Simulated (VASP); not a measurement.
Input of a VASP 6.6.1 run:

The input INCAR:

```
PREC = Accurate
ENCUT = 600
EDIFF = 1E-6
ISMEAR = -1
SIGMA = 0.1
LREAL = False
LASPH = True
NELM = 200
ALGO = Normal
ISIF = 2
LWAVE = False
LCHARG = True
ISPIN = 2
MAGMOM = 0 1
LORBIT = 11
LMAXMIX = 4
GGA = PS
LELF = True
LVHAR = True
NBANDS = 18
GGA_COMPAT = False
```

Contents of KPOINTS:

```
regular mesh
0
Gamma
  10 10 10
```

Contents of POSCAR:

```
AlNi
1.0
    2.9375045414      0.0000000000      0.0000000000
    0.0000000000      2.9375045414      0.0000000000
    0.0000000000      0.0000000000      2.9375045414
Al Ni
1 1
Direct
    0.0000000000      0.0000000000      0.0000000000
    0.5000000000      0.5000000000      0.5000000000
```

Potentials or basis: VASP PAW PBE potentials, release 64 (Al, Ni).

Command:

```sh
$ cat potpaw_PBE.64/Al/POTCAR potpaw_PBE.64/Ni/POTCAR > POTCAR
$ mpirun -np 1 vasp_std > vasp.out
```

(1) Estimate the pressure.

(2) What does it give for the net moment?

Answers

(1) -11.3 GPa.

(2) 0.00 μB per cell.

Caveat: the cell stands under tension; the moments typed at the start vanished in this run; the PAW data sets were made with another functional, which shifts forces and pressure a little.

Time and hardware: the PBEsol single point behind this (2 atoms in its input) needed 40 s of wall time on one MPI rank of Intel Xeon (Emerald Rapids). The host was shared, so the time is rough.
